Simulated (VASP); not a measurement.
# AlP3 (Pm-3m) in VASP: further runs

The runs below take AlP3 through single point, relaxation of cell and atoms, with PBE.

All numbers are computed with VASP 6.6.1; they aren't measurements. Logs are shortened: lines on timing, memory, paths and dates and some standing lists are left out, and cuts for length are marked.

## (1) The cell of the first run

The structure is cubic, space group Pm-3m (No. 221). Conventional cell: a = 4.385 Å, b = 4.385 Å, c = 4.385 Å, α = 90.00°, β = 90.00°, γ = 90.00°. Al (site symmetry m-3m) has 6 P at 2.19 Å within 2.9 Å. P (site symmetry 4/mmm) has 2 Al at 2.19 Å within 2.9 Å.

## (2) Single point, PBE

Input file INCAR:

```
SYSTEM = AlP3
  PREC = Accurate
  ENCUT = 500
  EDIFF = 1E-6
  ISMEAR = 0
  SIGMA = 0.1
  LREAL = .False.
  LASPH = .True.
  NELM = 120
  ALGO = Normal
  ISIF = 2
  LWAVE = .False.
  LCHARG = .True.
  GGA = PE
  LELF = .True.
  LVHAR = .True.
  NBANDS = 17
  GGA_COMPAT = .False.
```

Input file KPOINTS:

```
regular mesh
0
Gamma
  4 4 4
  0 0 0
```

Input file POSCAR:

```
AlP3
1.0
    4.3846042464      0.0000000000      0.0000000000
    0.0000000000      4.3846042464      0.0000000000
    0.0000000000      0.0000000000      4.3846042464
Al P
1 3
Direct
    0.0000000000      0.0000000000      0.0000000000
    0.5000000000      0.0000000000      0.0000000000
    0.0000000000      0.5000000000      0.0000000000
    0.0000000000      0.0000000000      0.5000000000
```

Potentials or basis: VASP PAW PBE potentials, release 64 (Al, P).

Run with:

```bash
cat potpaw_PBE.64/Al/POTCAR potpaw_PBE.64/P/POTCAR > POTCAR
mpirun -np 1 vasp_std > vasp.out
```

OUTCAR:

```text
SYSTEM = AlP3
   PREC = Accurate
   ENCUT = 500
   EDIFF = 1E-6
   ISMEAR = 0
   LREAL = .False.
   LASPH = .True.
   NELM = 120
   ISIF = 2
   GGA = PE

 ion  position               nearest neighbor table
   1  0.000  0.000  0.000-   2 2.19   3 2.19   4 2.19   4 2.19   3 2.19   2 2.19
   2  0.500  0.000  0.000-   1 2.19   1 2.19
   3  0.000  0.500  0.000-   1 2.19   1 2.19
   4  0.000  0.000  0.500-   1 2.19   1 2.19

  LATTYP: Found a simple cubic cell.
 ALAT       =     4.3846042464

  Lattice vectors:

 A1 = (   4.3846042464,   0.0000000000,   0.0000000000)
 A2 = (   0.0000000000,   4.3846042464,   0.0000000000)
 A3 = (   0.0000000000,   0.0000000000,   4.3846042464)

Analysis of symmetry for initial positions (statically):
=====================================================================
 Subroutine PRICEL returns:
 Original cell was already a primitive cell.

 Routine SETGRP: Setting up the symmetry group for a
 simple cubic supercell.

 Subroutine GETGRP returns: Found 48 space group operations
 (whereof 48 operations were pure point group operations)
 out of a pool of 48 trial point group operations.

The static configuration has the point symmetry O_h .

Analysis of symmetry for dynamics (positions and initial velocities):
=====================================================================
 Subroutine PRICEL returns:
 Original cell was already a primitive cell.

 Routine SETGRP: Setting up the symmetry group for a
 simple cubic supercell.

 Subroutine GETGRP returns: Found 48 space group operations
 (whereof 48 operations were pure point group operations)
 out of a pool of 48 trial point group operations.

The dynamic configuration has the point symmetry O_h .

 Subroutine INISYM returns: Found 48 space group operations
 (whereof 48 operations are pure point group operations),
 and found     1 'primitive' translations

----------------------------------------------------------------------------------------

                                     Primitive cell

  volume of cell :      84.2929

  direct lattice vectors                    reciprocal lattice vectors
     4.384604246  0.000000000  0.000000000     0.228070755  0.000000000  0.000000000
     0.000000000  4.384604246  0.000000000     0.000000000  0.228070755  0.000000000
     0.000000000  0.000000000  4.384604246     0.000000000  0.000000000  0.228070755

  length of vectors
     4.384604246  4.384604246  4.384604246     0.228070755  0.228070755  0.228070755

  position of ions in fractional coordinates (direct lattice)
     0.000000000  0.000000000  0.000000000
     0.500000000  0.000000000  0.000000000
     0.000000000  0.500000000  0.000000000
     0.000000000  0.000000000  0.500000000

  ion indices of the primitive-cell ions
   primitive index   ion index
                 1           1
                 2           2
                 3           3
                 4           4

----------------------------------------------------------------------------------------

 KPOINTS: regular mesh

Automatic generation of k-mesh.
 Grid dimensions read from file:
 generate k-points for:    4    4    4

 Generating k-lattice:

  Cartesian coordinates                     Fractional coordinates (reciprocal lattice)
     0.057017689  0.000000000  0.000000000     0.250000000  0.000000000  0.000000000
     0.000000000  0.057017689  0.000000000     0.000000000  0.250000000  0.000000000
     0.000000000  0.000000000  0.057017689     0.000000000  0.000000000  0.250000000

  Length of vectors
     0.057017689  0.057017689  0.057017689

  Shift w.r.t. Gamma in fractional coordinates (k-lattice)
     0.000000000  0.000000000  0.000000000

 Subroutine IBZKPT returns following result:
 ===========================================

 Found     10 irreducible k-points:

 Following reciprocal coordinates:
            Coordinates               Weight
  0.000000  0.000000  0.000000      1.000000
  0.250000  0.000000  0.000000      6.000000
  0.500000  0.000000  0.000000      3.000000
  0.250000  0.250000  0.000000     12.000000
  0.500000  0.250000  0.000000     12.000000
  0.500000  0.500000  0.000000      3.000000
  0.250000  0.250000  0.250000      8.000000
  0.500000  0.250000  0.250000     12.000000
  0.500000  0.500000  0.250000      6.000000
  0.500000  0.500000  0.500000      1.000000
   k-points           NKPTS =     10   k-points in BZ     NKDIM =     10   number of bands    NBANDS=     17
   number of dos      NEDOS =    301   number of ions     NIONS =      4
   total plane-waves  NPLWV =  32768
   dimension x,y,z NGX =    32 NGY =   32 NGZ =   32
   dimension x,y,z NGXF=    64 NGYF=   64 NGZF=   64
   ions per type =               1   3
   NGX,Y,Z   is equivalent  to a cutoff of  12.13, 12.13, 12.13 a.u.
   NGXF,Y,Z  is equivalent  to a cutoff of  24.27, 24.27, 24.27 a.u.
 SYSTEM =  AlP3
   PREC   = accura    normal or accurate (medium, high low for compatibility)
   ISTART =      0    job   : 0-new  1-cont  2-samecut
   ICHARG =      2    charge: 1-file 2-atom 10-const
   ISPIN  =      1    spin polarized calculation?
   LNONCOLLINEAR =      F non collinear calculations
   LSORBIT =      F    spin-orbit coupling
   LASPH  =      T    aspherical Exc in radial PAW
   ENCUT  =  500.0 eV  36.75 Ry    6.06 a.u.   7.99  7.99  7.99*2*pi/ulx,y,z
   NELM   =    120;   NELMIN=  2; NELMDL= -5     # of ELM steps
   EDIFF  = 0.1E-05   stopping-criterion for ELM
   LREAL  =      F    real-space projection
   EDIFFG = 0.1E-04   stopping-criterion for IOM
   NSW    =      0    number of steps for IOM
   IBRION =     -1    ionic relax: 0-MD 1-quasi-New 2-CG
   NFREE  =      0    steps in history (QN), initial steepest desc. (CG)
   ISIF   =      2    stress and relaxation
   ISYM   =      2    0-nonsym 1-usesym 2-fastsym
   POTIM  = 0.5000    time-step for ionic-motion
   TEBEG  =    0.0;   TEEND  =   0.0 temperature during run
   PSTRESS=    0.0 pullay stress
   NELECT =      18.0000    total number of electrons
   NUPDOWN=      -1.0000    fix difference up-down
   EMIN   =  10.00;   EMAX   =-10.00  energy-range for DOS
   EFERMI =   0.00;   METHOD = LEGACY
   ISMEAR =     0;   SIGMA  =   0.10  broadening in eV -4-tet -1-fermi 0-gaus
   EFERMI_NEDOS =   21; number of points for ismear=-14 and -15
   IALGO  =     38    algorithm
   IMIX   =      4    mixing-type and parameters
     AMIX     =   0.40;   BMIX     =  1.00
     AMIX_MAG =   1.60;   BMIX_MAG =  1.00
  volume/ion in A,a.u.               =      21.07       142.21
  Fermi-wavevector in a.u.,A,eV,Ry     =   0.978518  1.849130 13.027531  0.957497
  Thomas-Fermi vector in A             =   2.109299
   LORBIT       =      0    0 simple, 1 ext, 2 COOP (PROOUT), +10 PAW based schemes
   GGA     = PE    functional components
   LHFCALC =     F    Hartree Fock is set to
   AEXX    =    0.0000 exact exchange contribution
   IVDW    =     0    specifies the selected vdW correction
   LEPSILON=     F    determine dielectric tensor
   LRPA    =     F    only Hartree local field effects (RPA)
 non-spin polarized calculation
 Gauss-broadening in eV      SIGMA  =   0.10
  energy-cutoff  :      500.00
  volume of cell :       84.29
 maximum number of plane-waves:      2176
 NGX is ok and might be reduce to    32

 number of electron      18.0000001 magnetization

 Free energy of the ion-electron system (eV)
  ---------------------------------------------------
  ext. energy  EPLUGINS =         0.00000000
  ---------------------------------------------------
  free energy    TOTEN  =       -15.36011756 eV

  energy without entropy =      -15.34273569  energy(sigma->0) =      -15.35142662

 E-fermi :   4.5167     XC(G=0):  -9.0423

 val. band max:        4.5111779395   @ k =   0.2500   0.0000   0.0000
 cond. band min:       4.6597655558   @ k =   0.2500   0.2500   0.0000
 fundamental gap:      0.1485876163
 Fermi energy:         4.5167348624

 k-point     1 :       0.0000    0.0000    0.0000
  band No.  band energies     occupation
      1      -8.9372      2.00000
      2      -3.9322      2.00000
      3      -3.9322      2.00000
      4      -0.8315      2.00000
      5      -0.8315      2.00000
      6      -0.8315      2.00000
[... 9 lines left out ...]
     16       9.0677      0.00000
     17      11.3973      0.00000

 k-point     2 :       0.2500    0.0000    0.0000
  band No.  band energies     occupation
      1      -8.6027      2.00000
      2      -5.1198      2.00000
      3      -3.8658      2.00000
      4      -0.5966      2.00000
      5      -0.5966      2.00000
      6       0.2937      2.00000
[... 9 lines left out ...]
     16      11.3585      0.00000
     17      11.5854      0.00000

 k-point     3 :       0.5000    0.0000    0.0000
  band No.  band energies     occupation
      1      -8.0637      2.00000
      2      -6.2192      2.00000
      3      -3.7962      2.00000
      4      -0.2924      2.00000
      5      -0.2924      2.00000
      6       1.3993      2.00000
[... 9 lines left out ...]
     16      12.5298      0.00000
     17      13.8340      0.00000

 k-point     4 :       0.2500    0.2500    0.0000
  band No.  band energies     occupation
      1      -8.2589      2.00000
      2      -5.2363      2.00000
      3      -4.6531      2.00000
      4      -0.7245      2.00000
      5      -0.3527      2.00000
      6       1.6871      2.00000
[... 9 lines left out ...]
     16      11.6237      0.00000
     17      12.3453      0.00000
[... 63 lines left out ...]
      1      -7.3033      2.00000
      2      -5.9881      2.00000
      3      -5.0174      2.00000
      4      -2.3236      2.00000
      5       1.3158      2.00000
      6       1.3725      2.00000
[... 9 lines left out ...]
     16      11.6949      0.00000
     17      13.4484      0.00000

 k-point     9 :       0.5000    0.5000    0.2500
  band No.  band energies     occupation
      1      -6.5140      2.00000
      2      -5.8622      2.00000
      3      -5.8622      2.00000
      4      -2.8327      2.00000
      5       0.4904      2.00000
      6       1.4565      2.00000
[... 9 lines left out ...]
     16      11.6101      0.00000
     17      14.0215      0.00000

 k-point    10 :       0.5000    0.5000    0.5000
  band No.  band energies     occupation
      1      -5.7381      2.00000
      2      -5.7381      2.00000
      3      -5.7381      2.00000
      4      -4.3950      2.00000
      5       0.6114      2.00000
      6       0.6114      2.00000
[... 9 lines left out ...]
     16      10.3681      0.00000
     17      14.3092      0.00000

------------------------ aborting loop because EDIFF is reached ----------------------------------------

  FORCE on cell =-STRESS in cart. coord.  units (eV):
  Direction    XX          YY          ZZ          XY          YZ          ZX
  --------------------------------------------------------------------------------------
  -------------------------------------------------------------------------------------
  Total        6.5923991      6.5923991      6.5923991     -0.0000000      0.0000000     -0.0000000
  in kB      125.3034054    125.3034054    125.3034054     -0.0000000      0.0000000     -0.0000000
  external PRESSURE =     125.3034054 kB  Pullay stress =       0.0000000 kB

 VOLUME and BASIS-vectors are now :
 -----------------------------------------------------------------------------
  energy-cutoff  :      500.00
  volume of cell :       84.29
      direct lattice vectors                 reciprocal lattice vectors
     4.384604246  0.000000000  0.000000000     0.228070755  0.000000000  0.000000000
     0.000000000  4.384604246  0.000000000     0.000000000  0.228070755  0.000000000
     0.000000000  0.000000000  4.384604246     0.000000000  0.000000000  0.228070755

 POSITION                                       TOTAL-FORCE (eV/Angst)
 -----------------------------------------------------------------------------------
      0.00000      0.00000      0.00000         0.000000      0.000000      0.000000
      2.19230      0.00000      0.00000         0.000000      0.000000      0.000000
      0.00000      2.19230      0.00000         0.000000      0.000000      0.000000
      0.00000      0.00000      2.19230         0.000000      0.000000      0.000000
 -----------------------------------------------------------------------------------
    total drift:                               -0.000000     -0.000000     -0.000000

  FREE ENERGIE OF THE ION-ELECTRON SYSTEM (eV)
  ---------------------------------------------------
  free  energy   TOTEN  =       -15.3601175603 eV

  energy  without entropy=      -15.3427356880  energy(sigma->0) =      -15.35142662
```

Wall time 13 s (1 thread of Intel Xeon (Emerald Rapids), shared host); peak memory 0.17 GiB.

Results:

- Free energy: -15.3601 eV
- Pressure: 12.5 GPa
- Band gap on the k mesh: zero (bands 9 and 10 overlap by 1.21 eV)

Levels at points of the mesh, in eV from the Fermi level:
```
           k point  band 6  band 7  band 8  band 9  band 10  band 11  band 12  band 13
(0.00, 0.00, 0.00)   -5.35    0.53    0.63    0.63     0.63     1.51     1.51     1.51
(0.50, 0.00, 0.00)   -3.12   -1.37   -1.37   -0.94    -0.52     1.22     1.22     4.46
(0.50, 0.50, 0.00)   -4.14   -1.19   -1.19   -0.58    -0.58     0.27     3.15     5.79
(0.50, 0.50, 0.50)   -3.91   -3.91    0.38    0.38     3.20     3.20     3.20     3.36
```

Caveat: the cell stands under pressure.

## (3) Relaxation of cell and atoms, PBE

Input file INCAR:

```
PREC     = Accurate       # precision mode
ENCUT    = 500            # plane-wave cutoff, eV
EDIFF    = 1E-7           # SCF threshold, eV
ISMEAR   = 0              # smearing method
SIGMA    = 0.1            # smearing width, eV
LREAL    = F              # projectors in reciprocal space
LASPH    = T              # aspherical terms in the spheres
NELM     = 120            # most SCF steps
ALGO     = Normal         # electronic algorithm
ISIF     = 3              # what is computed and relaxed
LWAVE    = F              # write WAVECAR
LCHARG   = F              # write CHGCAR
GGA      = PE             # functional
IBRION   = 2              # ionic algorithm
NSW      = 90             # ionic steps
EDIFFG   = -0.04          # ionic threshold
GGA_COMPAT= F            
NELMIN   = 4
```

Input file KPOINTS:

```
Automatic mesh
0
Gamma
  4 4 4
```

POSCAR is that of step 2.

Potentials or basis: VASP PAW PBE potentials, release 64 (Al, P).

Run with:

```bash
cat potpaw_PBE.64/Al/POTCAR potpaw_PBE.64/P/POTCAR > POTCAR
mpirun -np 1 vasp_std > vasp.out
```

Wall time 16 s (1 thread of Intel Xeon 8481C, shared host); peak memory 0.17 GiB.

The run converged. Its results:

```yaml
Free_energy: -15.9094 eV
Relaxed_volume: 25.17 Å³/atom
Relaxed_cell: a = 4.652 Å, b = 4.652 Å, c = 4.652 Å, α = 90.00°, β = 90.00°, γ = 90.00°
Space_group_after_relaxing_to_0.1_Å: Pm-3m (No. 221)
Energy_gained_by_relaxing: 137.3 meV/atom
Ionic_steps: 3
Pressure_after_relaxing: 0.2 GPa
Band_gap_on_the_k_mesh: zero (bands 9 and 10 overlap by 1.06 eV)
```

Step by step:
| step | energy change (eV) | largest force (eV/Å) | pressure (GPa) | volume (Å³) |
| --- | --- | --- | --- | --- |
| 1 | 0.0000 | 0.0000 | 12.53 | 84.29 |
| 2 | -0.5162 | 0.0000 | -2.08 | 106.04 |
| 3 | -0.5492 | 0.0000 | 0.18 | 100.69 |

Final structure:
```yaml
crystal:
  lattice:
    - [4.65224, 0.00000, 0.00000]
    - [0.00000, 4.65224, 0.00000]
    - [0.00000, 0.00000, 4.65224]
  atoms:
    - { symbol: Al, position: [0.00000, 0.00000, 0.00000] }
    - { symbol: P, position: [0.50000, 0.00000, 0.00000] }
    - { symbol: P, position: [0.00000, 0.50000, 0.00000] }
    - { symbol: P, position: [0.00000, 0.00000, 0.50000] }
```

Levels at points of the mesh, in eV from the Fermi level:
```tsv
k point	band 5	band 6	band 7	band 8	band 9	band 10	band 11	band 12	band 13
(0.00, 0.00, 0.00)	-4.59	-4.59	0.41	0.52	0.52	0.52	1.16	1.16	1.16
(0.50, 0.00, 0.00)	-4.16	-3.18	-0.97	-0.97	-0.96	-0.28	0.95	0.95	4.06
(0.50, 0.50, 0.00)	-3.67	-3.26	-0.85	-0.85	-0.54	-0.54	0.10	2.46	5.32
(0.50, 0.50, 0.50)	-3.09	-3.09	-3.09	0.18	0.18	2.50	2.50	2.50	3.99
```

Caveat: the volume moved by over 15 % at a fixed basis, so the end points are rough.

(Part 1 of 2 ends here.)

The gap in the log of VASP goes by the Fermi energy; the results here count the filled bands.